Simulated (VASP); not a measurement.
# SiO2 (P4_2/mnm) in VASP: single point with LDA

Aim: the single point of SiO2 with LDA.

All numbers are computed with VASP 6.6.1; they aren't measurements. Logs are shortened: lines on timing, memory, paths and dates and some standing lists are left out, and cuts for length are marked.

**1. The cell of the first run**

It takes space group P4_2/mnm (No. 136, tetragonal). Conventional cell: a = 4.157 Å, b = 4.157 Å, c = 2.661 Å, α = 90.00°, β = 90.00°, γ = 90.00°. Within 2.3 Å of Si (site symmetry mmm) lie 6 O at 1.75 to 1.80 Å. O (site symmetry m2m) has 3 Si at 1.75 to 1.80 Å and 1 O at 2.29 Å within 2.3 Å.

**2. Single point, LDA**

INCAR

```
PREC = Accurate
ENCUT = 600
EDIFF = 1E-6
ISMEAR = 0
SIGMA = 0.1
LREAL = F
LASPH = T
NELM = 120
ALGO = Normal
ISIF = 2
LWAVE = F
LCHARG = F
GGA = CA
NBANDS = 25
GGA_COMPAT = F
```

KPOINTS

```
regular mesh
0
Gamma
  6 6 8
```

POSCAR

```
SiO2
1.0
    4.1568423386      0.0000000000      0.0000000000
    0.0000000000      4.1568423386      0.0000000000
    0.0000000000      0.0000000000      2.6613065556
Si O
2 4
Direct
    0.5000000000      0.5000000000      0.5000000000
    0.0000000000      0.0000000000      0.0000000000
    0.6944886529      0.6944886529      0.0000000000
    0.1944886529      0.8055113471      0.5000000000
    0.3055113471      0.3055113471      0.0000000000
    0.8055113471      0.1944886529      0.5000000000
```

Potentials or basis: VASP PAW LDA potentials, release 64 (Si, O).

The run is started by

```sh
> cat potpaw_LDA.64/Si/POTCAR potpaw_LDA.64/O/POTCAR > POTCAR
> mpirun -np 1 vasp_std > vasp.out
```

OUTCAR:

```text
PREC = Accurate
   ENCUT = 600
   EDIFF = 1E-6
   ISMEAR = 0
   LREAL = F
   LASPH = T
   NELM = 120
   ISIF = 2
   GGA = CA

 ion  position               nearest neighbor table
   1  0.500  0.500  0.500-   3 1.75   5 1.75   3 1.75   5 1.75   4 1.80   6 1.80
   2  0.000  0.000  0.000-   4 1.75   6 1.75   4 1.75   6 1.75   5 1.80   3 1.80
   3  0.694  0.694  0.000-   1 1.75   1 1.75   2 1.80
   4  0.194  0.806  0.500-   2 1.75   2 1.75   1 1.80
   5  0.306  0.306  0.000-   1 1.75   1 1.75   2 1.80
   6  0.806  0.194  0.500-   2 1.75   2 1.75   1 1.80

  LATTYP: Found a simple tetragonal cell.
 ALAT       =     4.1568423386
 C/A-ratio  =     0.6402231162

  Lattice vectors:

 A1 = (   4.1568423386,   0.0000000000,   0.0000000000)
 A2 = (   0.0000000000,   4.1568423386,   0.0000000000)
 A3 = (   0.0000000000,   0.0000000000,   2.6613065556)

Analysis of symmetry for initial positions (statically):
=====================================================================
 Subroutine PRICEL returns:
 Original cell was already a primitive cell.

 Routine SETGRP: Setting up the symmetry group for a
 simple tetragonal supercell.

 Subroutine GETGRP returns: Found 16 space group operations
 (whereof  8 operations were pure point group operations)
 out of a pool of 16 trial point group operations.

The static configuration has the point symmetry D_2h.
 The point group associated with its full space group is D_4h.

Analysis of symmetry for dynamics (positions and initial velocities):
=====================================================================
 Subroutine PRICEL returns:
 Original cell was already a primitive cell.

 Routine SETGRP: Setting up the symmetry group for a
 simple tetragonal supercell.

 Subroutine GETGRP returns: Found 16 space group operations
 (whereof  8 operations were pure point group operations)
 out of a pool of 16 trial point group operations.

The dynamic configuration has the point symmetry D_2h.
 The point group associated with its full space group is D_4h.

 Subroutine INISYM returns: Found 16 space group operations
 (whereof  8 operations are pure point group operations),
 and found     1 'primitive' translations

----------------------------------------------------------------------------------------

                                     Primitive cell

  volume of cell :      45.9856

  direct lattice vectors                    reciprocal lattice vectors
[... 99 lines left out ...]
   IBRION =     -1    ionic relax: 0-MD 1-quasi-New 2-CG
   NFREE  =      0    steps in history (QN), initial steepest desc. (CG)
   ISIF   =      2    stress and relaxation
   ISYM   =      2    0-nonsym 1-usesym 2-fastsym
   POTIM  = 0.5000    time-step for ionic-motion
   TEBEG  =    0.0;   TEEND  =   0.0 temperature during run
   PSTRESS=    0.0 pullay stress
   NELECT =      32.0000    total number of electrons
   NUPDOWN=      -1.0000    fix difference up-down
   EMIN   =  10.00;   EMAX   =-10.00  energy-range for DOS
   EFERMI =   0.00;   METHOD = LEGACY
   ISMEAR =     0;   SIGMA  =   0.10  broadening in eV -4-tet -1-fermi 0-gaus
   EFERMI_NEDOS =   21; number of points for ismear=-14 and -15
   IALGO  =     38    algorithm
   IMIX   =      4    mixing-type and parameters
     AMIX     =   0.40;   BMIX     =  1.00
     AMIX_MAG =   1.60;   BMIX_MAG =  1.00
  volume/ion in A,a.u.               =       7.66        51.72
  Fermi-wavevector in a.u.,A,eV,Ry     =   1.450722  2.741467 28.634738  2.104594
  Thomas-Fermi vector in A             =   2.568301
   LORBIT       =      0    0 simple, 1 ext, 2 COOP (PROOUT), +10 PAW based schemes
   GGA     = CA    functional components
   LHFCALC =     F    Hartree Fock is set to
   AEXX    =    0.0000 exact exchange contribution
   IVDW    =     0    specifies the selected vdW correction
   LEPSILON=     F    determine dielectric tensor
   LRPA    =     F    only Hartree local field effects (RPA)
 non-spin polarized calculation
 Gauss-broadening in eV      SIGMA  =   0.10
  energy-cutoff  :      600.00
  volume of cell :       45.99
 maximum number of plane-waves:      1556
 NGX is ok and might be reduce to    36

 number of electron      31.9999998 magnetization

 Free energy of the ion-electron system (eV)
  ---------------------------------------------------
  ext. energy  EPLUGINS =         0.00000000
  ---------------------------------------------------
  free energy    TOTEN  =       -51.98662977 eV

  energy without entropy =      -51.98662977  energy(sigma->0) =      -51.98662977

 E-fermi :   8.7678     XC(G=0): -12.7983

 val. band max:        8.2825414080   @ k =   0.0000   0.0000   0.0000
 cond. band min:      14.0847463326   @ k =   0.0000   0.0000   0.0000
 fundamental gap:      5.8022049245
 Fermi energy:         8.7678344846

 k-point     1 :       0.0000    0.0000    0.0000
  band No.  band energies     occupation
      1     -14.2687      2.00000
      2     -10.4569      2.00000
      3     -10.4569      2.00000
      4     -10.1876      2.00000
      5      -2.7449      2.00000
      6       1.6859      2.00000
[... 661 lines left out ...]
     24      20.9707      0.00000
     25      21.7801      0.00000

 [... further k-points ...]

------------------------ aborting loop because EDIFF is reached ----------------------------------------

  FORCE on cell =-STRESS in cart. coord.  units (eV):
  Direction    XX          YY          ZZ          XY          YZ          ZX
  --------------------------------------------------------------------------------------
  -------------------------------------------------------------------------------------
  Total       -0.0192945     -0.0192945      0.3036081      0.0000000      0.0000000      0.0000000
  in kB       -0.6722363     -0.6722363     10.5779606      0.0000000      0.0000000      0.0000000
  external PRESSURE =       3.0778293 kB  Pullay stress =       0.0000000 kB

 VOLUME and BASIS-vectors are now :
 -----------------------------------------------------------------------------
  energy-cutoff  :      600.00
  volume of cell :       45.99
      direct lattice vectors                 reciprocal lattice vectors
     4.156842339  0.000000000  0.000000000     0.240567219  0.000000000  0.000000000
     0.000000000  4.156842339  0.000000000     0.000000000  0.240567219  0.000000000
     0.000000000  0.000000000  2.661306556     0.000000000  0.000000000  0.375755284

 POSITION                                       TOTAL-FORCE (eV/Angst)
 -----------------------------------------------------------------------------------
      2.07842      2.07842      1.33065        -0.000000      0.000000      0.000000
      0.00000      0.00000      0.00000        -0.000000      0.000000      0.000000
      2.88688      2.88688      0.00000         0.009827      0.009827      0.000000
      0.80846      3.34838      1.33065         0.009827     -0.009827      0.000000
      1.26996      1.26996      0.00000        -0.009827     -0.009827     -0.000000
      3.34838      0.80846      1.33065        -0.009827      0.009827      0.000000
 -----------------------------------------------------------------------------------
    total drift:                                0.000000      0.000000      0.000000

  FREE ENERGIE OF THE ION-ELECTRON SYSTEM (eV)
  ---------------------------------------------------
  free  energy   TOTEN  =       -51.9866297651 eV

  energy  without entropy=      -51.9866297651  energy(sigma->0) =      -51.98662977
```

Wall time 38 s (1 thread of Intel Xeon 8481C, shared host); peak memory 0.18 GiB.

What came out:

- Free energy: -51.9866 eV
- Pressure: 0.3 GPa
- Largest force: 0.014 eV/Å
- Band gap on the k mesh: 5.80 eV

Forces on the atoms (eV/Å):
```
Si   0.000  0.000  0.000
Si   0.000  0.000  0.000
O    0.010  0.010  0.000
O    0.010 -0.010  0.000
O   -0.010 -0.010  0.000
O   -0.010  0.010  0.000
```

Levels at points of the mesh, in eV from the valence-band top:
| k point | band 13 | band 14 | band 15 | band 16 | band 17 | band 18 | band 19 | band 20 |
| --- | --- | --- | --- | --- | --- | --- | --- | --- |
| (0.00, 0.00, 0.00) | -2.56 | -0.91 | -0.91 | 0.00 | 5.80 | 6.44 | 8.37 | 8.37 |
| (0.50, 0.00, 0.00) | -2.76 | -2.76 | -1.09 | -1.09 | 7.74 | 7.74 | 8.92 | 8.92 |
| (0.50, 0.50, 0.00) | -2.77 | -2.77 | -2.36 | -2.36 | 7.40 | 7.40 | 9.94 | 9.94 |
| (0.00, 0.00, 0.50) | -3.24 | -3.24 | -2.77 | -2.77 | 9.05 | 9.05 | 12.49 | 12.49 |
| (0.50, 0.00, 0.50) | -2.35 | -2.35 | -1.83 | -1.83 | 8.70 | 8.70 | 9.85 | 9.85 |
| (0.50, 0.50, 0.50) | -1.80 | -1.80 | -1.61 | -1.61 | 7.16 | 7.16 | 10.87 | 10.87 |

A k mesh can miss the band edges.
